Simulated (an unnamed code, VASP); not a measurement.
## One calculation of SnO2, two programs

```
Sn O
1.0
     0.00000    4.51978    4.51978
     4.51978    0.00000    4.51978
     4.51978    4.51978    0.00000
Sn O
4 8
Direct
  0.62500 0.12500 0.12500
  0.12500 0.62500 0.12500
  0.12500 0.12500 0.62500
  0.12500 0.12500 0.12500
  0.32705 0.89098 0.89098
  0.89098 0.32705 0.89098
  0.89098 0.89098 0.32705
  0.89098 0.89098 0.89098
  0.92295 0.35902 0.35902
  0.35902 0.92295 0.35902
  0.35902 0.35902 0.92295
  0.35902 0.35902 0.35902
```

Alike in both runs: functional PBE; k mesh 4 × 4 × 4; occupations gaussian, width 0.1 eV; no spin polarisation.

The unnamed code relaxed the structure, and its values are those at the end. VASP's run is a single point on that final structure, the one shown.

```csv
,VASP,unnamed code
version,VASP 6.6.1,unnamed code
potentials or method,"VASP PAW PBE potentials, release 64 (Sn_d, O), cutoff 520 eV","scalar-relativistic, plane waves, PAW"
valence electrons in the cell,104,104
```

|  | VASP | unnamed code | unnamed code less VASP |
| --- | --- | --- | --- |
| gap on the k mesh at the Fermi level (eV) | 1.84 | 1.86 | +0.028 |
| least direct gap on the mesh (eV) | 1.84 | 1.86 | +0.028 |
| pressure (GPa) | 0.7 | 0.2 | -0.51 |
| rms of the force components (eV/Å) | 0.027 | 0.001 | -0.0260 |

How long it took:

|  | unnamed code | VASP |
| --- | --- | --- |
| wall time | 13 s | not given |
| run on | 2 threads | 1 core |
| processor | Arm Neoverse V2 | AMD EPYC 7R13 (Zen 3) |
| launch command | `dft run input.yaml --threads 2 --pin off --max-ram 5120MiB --backend cpu --events-out ev --progress --plain --runs-dir out` | `mpirun -np 1 vasp_std > vasp.out` |

Each run was timed once on a shared host, so it is rough. The unnamed code's time covers its whole relaxation, of 5 steps. The unnamed code was a development build. These times show the scale of the cost.
